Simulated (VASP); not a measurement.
# InP in VASP: further runs

Runs on InP. Level: LDA. Tasks: single point.

All numbers are computed with VASP 6.6.1; they aren't measurements. Logs are shortened: lines on timing, memory, paths and dates and some standing lists are left out, and cuts for length are marked.

## (1) The cell of the first run

The cell holds a slab with vacuum, 2 atoms: a = 3.946 Å, b = 3.946 Å, c = 28.000 Å, α = 90.00°, β = 90.00°, γ = 120.00°.

## (2) Single point, LDA

File INCAR:

```
  ALGO = Normal
  DIPOL = 0.5 0.5 0.500
  EDIFF = 1E-6
  ENCUT = 400
  GGA = CA
  GGA_COMPAT = F
  IDIPOL = 3
  ISIF = 2
  ISMEAR = 0
  LASPH = T
  LCHARG = F
  LDIPOL = T
  LREAL = F
  LWAVE = F
  NBANDS = 16
  NELM = 120
  NELMDL = -8
  PREC = Accurate
  SIGMA = 0.02
```

File KPOINTS:

```
k-points
0
Gamma
  9 9 1
```

File POSCAR:

```
InP
1.0
    3.9460000000      0.0000000000      0.0000000000
   -1.9730000000      3.4173362433      0.0000000000
    0.0000000000      0.0000000000     28.0000000000
In P
1 1
Direct
    0.3333333333      0.6666666667      0.5178571429
    0.6666666667      0.3333333333      0.4821428571
```

Potentials or basis: VASP PAW LDA potentials, release 64 (In_d, P).

Started as:

```console
cat potpaw_LDA.64/In_d/POTCAR potpaw_LDA.64/P/POTCAR > POTCAR
mpirun -np 1 vasp_std > vasp.out
```

OUTCAR:

```text
EDIFF = 1E-6
   ENCUT = 400
   GGA = CA
   ISIF = 2
   ISMEAR = 0
   LASPH = T
   LREAL = F
   NELM = 120
   NELMDL = -8
   PREC = Accurate

 ion  position               nearest neighbor table
   1  0.333  0.667  0.518-   2 2.49   2 2.49   2 2.49
   2  0.667  0.333  0.482-   1 2.49   1 2.49   1 2.49

  LATTYP: Found a hexagonal cell.
 ALAT       =     3.9460000000
 C/A-ratio  =     7.0957932083

  Lattice vectors:

 A1 = (   3.9460000000,   0.0000000000,   0.0000000000)
 A2 = (  -1.9730000000,   3.4173362433,   0.0000000000)
 A3 = (   0.0000000000,   0.0000000000,  28.0000000000)

Analysis of symmetry for initial positions (statically):
=====================================================================
 Subroutine PRICEL returns:
 Original cell was already a primitive cell.

 Routine SETGRP: Setting up the symmetry group for a
 hexagonal supercell.

 Subroutine GETGRP returns: Found  6 space group operations
 (whereof  6 operations were pure point group operations)
 out of a pool of 24 trial point group operations.

The static configuration has the point symmetry C_3v.

Analysis of symmetry for dynamics (positions and initial velocities):
=====================================================================
 Subroutine PRICEL returns:
 Original cell was already a primitive cell.

 Routine SETGRP: Setting up the symmetry group for a
 hexagonal supercell.

 Subroutine GETGRP returns: Found  6 space group operations
 (whereof  6 operations were pure point group operations)
 out of a pool of 24 trial point group operations.

The dynamic configuration has the point symmetry C_3v.

 Subroutine INISYM returns: Found  6 space group operations
 (whereof  6 operations are pure point group operations),
 and found     1 'primitive' translations

----------------------------------------------------------------------------------------

                                     Primitive cell

  volume of cell :     377.5746

  direct lattice vectors                    reciprocal lattice vectors
     3.946000000  0.000000000  0.000000000     0.253421186  0.146312790  0.000000000
    -1.973000000  3.417336243  0.000000000     0.000000000  0.292625580  0.000000000
     0.000000000  0.000000000 28.000000000     0.000000000  0.000000000  0.035714286

  length of vectors
     3.946000000  3.946000000 28.000000000     0.292625580  0.292625580  0.035714286

  position of ions in fractional coordinates (direct lattice)
     0.333333333  0.666666667  0.517857143
     0.666666667  0.333333333  0.482142857

  ion indices of the primitive-cell ions
   primitive index   ion index
                 1           1
                 2           2

----------------------------------------------------------------------------------------

 KPOINTS: k-points

Automatic generation of k-mesh.
 Grid dimensions read from file:
 generate k-points for:    9    9    1

 Generating k-lattice:

  Cartesian coordinates                     Fractional coordinates (reciprocal lattice)
     0.028157910  0.016256977  0.000000000     0.111111111 -0.000000000  0.000000000
     0.000000000  0.032513953  0.000000000     0.000000000  0.111111111  0.000000000
     0.000000000  0.000000000  0.035714286     0.000000000  0.000000000  1.000000000

  Length of vectors
     0.032513953  0.032513953  0.035714286

  Shift w.r.t. Gamma in fractional coordinates (k-lattice)
     0.000000000  0.000000000  0.000000000

 Subroutine IBZKPT returns following result:
 ===========================================

 Found     12 irreducible k-points:

 Following reciprocal coordinates:
            Coordinates               Weight
  0.000000  0.000000  0.000000      1.000000
  0.111111  0.000000  0.000000      6.000000
  0.222222  0.000000  0.000000      6.000000
  0.333333  0.000000  0.000000      6.000000
  0.444444  0.000000  0.000000      6.000000
  0.111111  0.111111  0.000000      6.000000
  0.222222  0.111111  0.000000     12.000000
  0.333333  0.111111  0.000000     12.000000
  0.444444  0.111111  0.000000      6.000000
  0.222222  0.222222  0.000000      6.000000
  0.333333  0.222222  0.000000     12.000000
  0.333333  0.333333  0.000000      2.000000
   k-points           NKPTS =     12   k-points in BZ     NKDIM =     12   number of bands    NBANDS=     16
   number of dos      NEDOS =    301   number of ions     NIONS =      2
   total plane-waves  NPLWV = 150528
   dimension x,y,z NGX =    28 NGY =   28 NGZ =  192
   dimension x,y,z NGXF=    56 NGYF=   56 NGZF=  384
   ions per type =               1   1
   NGX,Y,Z   is equivalent  to a cutoff of  11.80, 11.80, 11.40 a.u.
   NGXF,Y,Z  is equivalent  to a cutoff of  23.59, 23.59, 22.80 a.u.
 SYSTEM =  unknown system
   PREC   = accura    normal or accurate (medium, high low for compatibility)
   ISTART =      0    job   : 0-new  1-cont  2-samecut
   ICHARG =      2    charge: 1-file 2-atom 10-const
   ISPIN  =      1    spin polarized calculation?
   LNONCOLLINEAR =      F non collinear calculations
   LSORBIT =      F    spin-orbit coupling
   LASPH  =      T    aspherical Exc in radial PAW
   ENCUT  =  400.0 eV  29.40 Ry    5.42 a.u.   6.43  6.43 45.66*2*pi/ulx,y,z
   NELM   =    120;   NELMIN=  2; NELMDL= -8     # of ELM steps
   EDIFF  = 0.1E-05   stopping-criterion for ELM
   LREAL  =      F    real-space projection
   EDIFFG = 0.1E-04   stopping-criterion for IOM
   NSW    =      0    number of steps for IOM
   IBRION =     -1    ionic relax: 0-MD 1-quasi-New 2-CG
   NFREE  =      0    steps in history (QN), initial steepest desc. (CG)
   ISIF   =      2    stress and relaxation
   ISYM   =      2    0-nonsym 1-usesym 2-fastsym
   POTIM  = 0.5000    time-step for ionic-motion
   TEBEG  =    0.0;   TEEND  =   0.0 temperature during run
   PSTRESS=    0.0 pullay stress
   NELECT =      18.0000    total number of electrons
   NUPDOWN=      -1.0000    fix difference up-down
   EMIN   =  10.00;   EMAX   =-10.00  energy-range for DOS
   EFERMI =   0.00;   METHOD = LEGACY
   ISMEAR =     0;   SIGMA  =   0.02  broadening in eV -4-tet -1-fermi 0-gaus
   EFERMI_NEDOS =   21; number of points for ismear=-14 and -15
   IALGO  =     38    algorithm
   IMIX   =      4    mixing-type and parameters
     AMIX     =   0.40;   BMIX     =  1.00
     AMIX_MAG =   1.60;   BMIX_MAG =  1.00
  volume/ion in A,a.u.               =     188.79      1274.00
  Fermi-wavevector in a.u.,A,eV,Ry     =   0.593606  1.121752  4.794254  0.352368
  Thomas-Fermi vector in A             =   1.642869
   LORBIT       =      0    0 simple, 1 ext, 2 COOP (PROOUT), +10 PAW based schemes
   GGA     = CA    functional components
   LHFCALC =     F    Hartree Fock is set to
   AEXX    =    0.0000 exact exchange contribution
   IVDW    =     0    specifies the selected vdW correction
   LEPSILON=     F    determine dielectric tensor
   LRPA    =     F    only Hartree local field effects (RPA)
 non-spin polarized calculation
 Gauss-broadening in eV      SIGMA  =   0.02
  energy-cutoff  :      400.00
  volume of cell :      377.57
 maximum number of plane-waves:      6917
 NGX is ok and might be reduce to    28
   NGX = 13   NGY = 13   NGZ = 91

 dipolmoment           0.000000      0.000000      0.000003 electrons x Angstroem

 number of electron      17.9999997 magnetization

 dipolmoment           0.000000      0.000000     -0.129551 electrons x Angstroem

 Free energy of the ion-electron system (eV)
  ---------------------------------------------------
  ext. energy  EPLUGINS =         0.00000000
  ---------------------------------------------------
  free energy    TOTEN  =        -8.19219919 eV

  energy without entropy =       -8.19219919  energy(sigma->0) =       -8.19219919

 E-fermi :  -2.9296     XC(G=0):  -1.7470

 val. band max:       -3.0378220772   @ k =   0.0000   0.0000   0.0000
 cond. band min:      -2.5175786142   @ k =   0.4444   0.1111   0.0000
 fundamental gap:      0.5202434630
 Fermi energy:        -2.9296495026

 k-point     1 :       0.0000    0.0000    0.0000
  band No.  band energies     occupation
      1     -17.5028      2.00000
      2     -17.4382      2.00000
      3     -17.4382      2.00000
      4     -17.2976      2.00000
      5     -17.2976      2.00000
      6     -13.9843      2.00000
[... 8 lines left out ...]
     15       1.9472      0.00000
     16       2.0595      0.00000

 k-point     2 :       0.1111    0.0000    0.0000
  band No.  band energies     occupation
      1     -17.5093      2.00000
      2     -17.4398      2.00000
      3     -17.4345      2.00000
      4     -17.3006      2.00000
      5     -17.2901      2.00000
      6     -13.8468      2.00000
[... 8 lines left out ...]
     15       1.9574      0.00000
     16       2.1308      0.00000

 k-point     3 :       0.2222    0.0000    0.0000
  band No.  band energies     occupation
      1     -17.5399      2.00000
      2     -17.4299      2.00000
      3     -17.4278      2.00000
      4     -17.3073      2.00000
      5     -17.2680      2.00000
      6     -13.4525      2.00000
[... 8 lines left out ...]
     15       2.3526      0.00000
     16       2.7359      0.00000

 k-point     4 :       0.3333    0.0000    0.0000
  band No.  band energies     occupation
      1     -17.5810      2.00000
      2     -17.4240      2.00000
      3     -17.4145      2.00000
      4     -17.3114      2.00000
      5     -17.2386      2.00000
      6     -12.8752      2.00000
[... 8 lines left out ...]
     15       3.0917      0.00000
     16       3.3763      0.00000
[... 96 lines left out ...]
 k-point    10 :       0.2222    0.2222    0.0000
  band No.  band energies     occupation
      1     -17.5852      2.00000
      2     -17.4342      2.00000
      3     -17.4015      2.00000
      4     -17.3073      2.00000
      5     -17.2410      2.00000
      6     -12.5656      2.00000
[... 8 lines left out ...]
     15       2.8208      0.00000
     16       3.4737      0.00000

 k-point    11 :       0.3333    0.2222    0.0000
  band No.  band energies     occupation
      1     -17.5989      2.00000
      2     -17.4368      2.00000
      3     -17.3921      2.00000
      4     -17.3008      2.00000
      5     -17.2393      2.00000
      6     -12.1057      2.00000
[... 8 lines left out ...]
     15       3.6802      0.00000
     16       3.9881      0.00000

 k-point    12 :       0.3333    0.3333    0.0000
  band No.  band energies     occupation
      1     -17.5988      2.00000
      2     -17.4411      2.00000
      3     -17.3859      2.00000
      4     -17.2911      2.00000
      5     -17.2512      2.00000
      6     -11.9243      2.00000
[... 8 lines left out ...]
     15       3.9229      0.00000
     16       4.6952      0.00000

------------------------ aborting loop because EDIFF is reached ----------------------------------------

 vacuum level on the upper side and lower side of the slab       (xc-potential included)        -0.859         0.844

  FORCE on cell =-STRESS in cart. coord.  units (eV):
  Direction    XX          YY          ZZ          XY          YZ          ZX
  --------------------------------------------------------------------------------------
  -------------------------------------------------------------------------------------
  Total        0.9618111      0.9618111     -1.3251683     -0.0000000      0.0000000      0.0000000
  in kB        4.0812909      4.0812909     -5.6231385     -0.0000000      0.0000000      0.0000000
  external PRESSURE =       0.8464811 kB  Pullay stress =       0.0000000 kB

 VOLUME and BASIS-vectors are now :
 -----------------------------------------------------------------------------
  energy-cutoff  :      400.00
  volume of cell :      377.57
      direct lattice vectors                 reciprocal lattice vectors
     3.946000000  0.000000000  0.000000000     0.253421186  0.146312790  0.000000000
    -1.973000000  3.417336243  0.000000000     0.000000000  0.292625580  0.000000000
     0.000000000  0.000000000 28.000000000     0.000000000  0.000000000  0.035714286

 POSITION                                       TOTAL-FORCE (eV/Angst)
 -----------------------------------------------------------------------------------
     -0.00000      2.27822     14.50000        -0.000000      0.000000     -1.312121
      1.97300      1.13911     13.50000         0.000000     -0.000000      1.312121
 -----------------------------------------------------------------------------------
    total drift:                               -0.000000      0.000001     -0.001348

  FREE ENERGIE OF THE ION-ELECTRON SYSTEM (eV)
  ---------------------------------------------------
  free  energy   TOTEN  =        -8.1921991947 eV

  energy  without entropy=       -8.1921991947  energy(sigma->0) =       -8.19219919

 vacuum level on the upper side and lower side of the slab         0.388         2.128
```

Run time: 1.8 min. Hardware: 1 thread of Intel Xeon 8481C, shared host; peak memory 0.31 GiB.

What came out:

| Item | Value |
| --- | --- |
| Free energy | -8.1922 eV |
| Largest force | 1.312 eV/Å |
| Band gap on the k mesh | 0.52 eV (least direct gap 0.81 eV) |

Forces on the atoms (eV/Å):
```
In   0.000  0.000 -1.312
P    0.000  0.000  1.312
```

Caveat: semilocal functionals underestimate gaps, and a narrow one can read as zero; spin-orbit coupling is left out, which moves the levels of the heavy elements.

## (3) Single point, LDA

This run uses another cell than the first one.

File INCAR:

```
PREC     = Accurate       # precision mode
ENCUT    = 400            # plane-wave cutoff, eV
EDIFF    = 1E-6           # SCF threshold, eV
ISMEAR   = 0              # smearing method
SIGMA    = 0.02           # smearing width, eV
LREAL    = F              # projectors in reciprocal space
LASPH    = T              # aspherical terms in the spheres
NELM     = 120            # most SCF steps
ALGO     = Normal         # electronic algorithm
ISIF     = 2              # what is computed and relaxed
LWAVE    = F              # write WAVECAR
LCHARG   = F              # write CHGCAR
LDIPOL   = T            
IDIPOL   = 3            
DIPOL    = 0.5 0.5 0.500
NBANDS   = 16             # bands
GGA_COMPAT= F            
NELMDL   = -8
```

File KPOINTS:

```
regular mesh
0
Gamma
  9 9 1
```

File POSCAR:

```
InP
1.0
    4.3450000000      0.0000000000      0.0000000000
   -2.1725000000      3.7628803794      0.0000000000
    0.0000000000      0.0000000000     28.0000000000
In P
1 1
Direct
    0.3333333333      0.6666666667      0.5127500000
    0.6666666667      0.3333333333      0.4872500000
```

Potentials or basis: VASP PAW LDA potentials, release 64 (In_d, P).

Started as:

```console
cat potpaw_LDA.64/In_d/POTCAR potpaw_LDA.64/P/POTCAR > POTCAR
mpirun -np 1 vasp_std > vasp.out
```

Run time: 2.6 min. Hardware: 1 thread of Intel Xeon 8481C, shared host; peak memory 0.32 GiB.

Results (log left out):

| Quantity | Value |
| --- | --- |
| Free energy | -8.2495 eV |
| Largest force | 0.833 eV/Å |
| Band gap on the k mesh | 0.92 eV (least direct gap 0.94 eV) |

Forces in eV/Å, atoms in the order of the input:
```
In   0.000  0.000 -0.833
P    0.000  0.000  0.833
```

Levels at points of the mesh, in eV from the valence-band top:
```csv
k point,band 5,band 6,band 7,band 8,band 9,band 10,band 11,band 12,band 13,band 14
"(0.00, 0.00, 0.00)",-13.64,-9.57,-2.17,-0.02,-0.02,0.92,3.16,4.87,4.87,4.92
```

Caveat: spin-orbit coupling is left out, which moves the levels of the heavy elements.

## (4) Single point, LDA

This run uses another cell than the first one.

File INCAR:

```
PREC = Accurate
ENCUT = 400
EDIFF = 1E-6
ISMEAR = 0
SIGMA = 0.02
LREAL = F
LASPH = T
NELM = 120
ALGO = Normal
ISIF = 2
LWAVE = F
LCHARG = F
LDIPOL = T
IDIPOL = 3
DIPOL = 0.5 0.5 0.500
GGA = CA
NBANDS = 16
GGA_COMPAT = F
NELMDL = -8
```

File KPOINTS:

```
Automatic mesh
0
Gamma
  9 9 1
```

File POSCAR:

```
InP
1.0
    4.0120000000      0.0000000000      0.0000000000
   -2.0060000000      3.4744939200      0.0000000000
    0.0000000000      0.0000000000     28.0000000000
In P
1 1
Direct
    0.3333333333      0.6666666667      0.5051071429
    0.6666666667      0.3333333333      0.4948928571
```

Started as:

```console
cat potpaw_LDA.64/In_d/POTCAR potpaw_LDA.64/P/POTCAR > POTCAR
mpirun -np 1 vasp_std > vasp.out
```

Wall time 2.1 min (1 thread of Intel Xeon 8481C, shared host); peak memory 0.31 GiB.

It converged, with:

```
Free energy            : -8.4071 eV
Largest force          : 0.305 eV/Å
Band gap on the k mesh : 1.59 eV (least direct gap 1.76 eV)
```

Forces on the atoms (eV/Å):
```
In   0.000  0.000  0.305
P    0.000  0.000 -0.305
```

Levels at points of the mesh, in eV from the valence-band top:
```csv
k point,band 5,band 6,band 7,band 8,band 9,band 10,band 11,band 12,band 13,band 14
"(0.00, 0.00, 0.00)",-13.99,-10.68,-2.21,-0.16,-0.16,1.59,4.00,5.06,5.06,5.09
```

Caveat: spin-orbit coupling is left out, which moves the levels of the heavy elements.

## (5) Single point, LDA

File INCAR:

```
PREC = Accurate
ENCUT = 400
EDIFF = 1E-6
ISMEAR = 0
SIGMA = 0.02
LREAL = False
LASPH = True
NELM = 120
ALGO = Normal
ISIF = 2
LWAVE = False
LCHARG = False
LDIPOL = True
IDIPOL = 3
DIPOL = 0.5 0.5 0.500
NBANDS = 16
GGA_COMPAT = False
NELMDL = -8
```

File KPOINTS:

```
regular mesh
0
Gamma
  9 9 1
```

File POSCAR:

```
InP
1.0
    3.9460000000      0.0000000000      0.0000000000
   -1.9730000000      3.4173362433      0.0000000000
    0.0000000000      0.0000000000     28.0000000000
In P
1 1
Direct
    0.3333333333      0.6666666667      0.5101964286
    0.6666666667      0.3333333333      0.4898035714
```

Started as:

```console
cat potpaw_LDA.64/In_d/POTCAR potpaw_LDA.64/P/POTCAR > POTCAR
mpirun -np 1 vasp_std > vasp.out
```

Run time: 82 s. Hardware: 1 thread of Intel Xeon 8481C, shared host; peak memory 0.31 GiB.

Results (log left out):

| Property | Result |
| --- | --- |
| Free energy | -8.3743 eV |
| Largest force | 0.261 eV/Å |
| Band gap on the k mesh | 1.81 eV |

Forces on the atoms (eV/Å):
```
In   0.000  0.000  0.261
P    0.000  0.000 -0.261
```

Levels at points of the mesh, in eV from the valence-band top:
| k point | band 5 | band 6 | band 7 | band 8 | band 9 | band 10 | band 11 | band 12 | band 13 | band 14 |
| --- | --- | --- | --- | --- | --- | --- | --- | --- | --- | --- |
| (0.00, 0.00, 0.00) | -14.01 | -10.88 | -2.71 | 0.00 | 0.00 | 1.81 | 3.32 | 4.59 | 5.02 | 5.20 |

Caveat: spin-orbit coupling is left out, which moves the levels of the heavy elements.

## (6) The runs side by side

| cell | gap on the mesh (eV) | largest force (eV/Å) |
| --- | --- | --- |
| a = 3.946, b = 3.946, c = 28.000 Å, angles 90.0, 90.0, 120.0°, 2 atoms, atomic positions A | 0.52 | 1.31 |
| a = 4.345, b = 4.345, c = 28.000 Å, angles 90.0, 90.0, 120.0°, 2 atoms, atomic positions B | 0.92 | 0.83 |
| a = 4.012, b = 4.012, c = 28.000 Å, angles 90.0, 90.0, 120.0°, 2 atoms, atomic positions C | 1.59 | 0.30 |
| a = 3.946, b = 3.946, c = 28.000 Å, angles 90.0, 90.0, 120.0°, 2 atoms, atomic positions D | 1.81 | 0.26 |

Alike in all rows: task single point; level LDA; potentials or basis VASP PAW LDA potentials, release 64 (In_d, P); no spin polarisation; k mesh 9 × 9 × 1; cutoff (eV) 400; smearing gaussian 0.02 eV.

Caveats: spin-orbit coupling is left out, which moves the levels of the heavy elements; semilocal functionals underestimate gaps, and a narrow one can read as zero (at least some runs).

Total energies depend on the potentials used, so only differences within one code and one set of settings carry meaning.
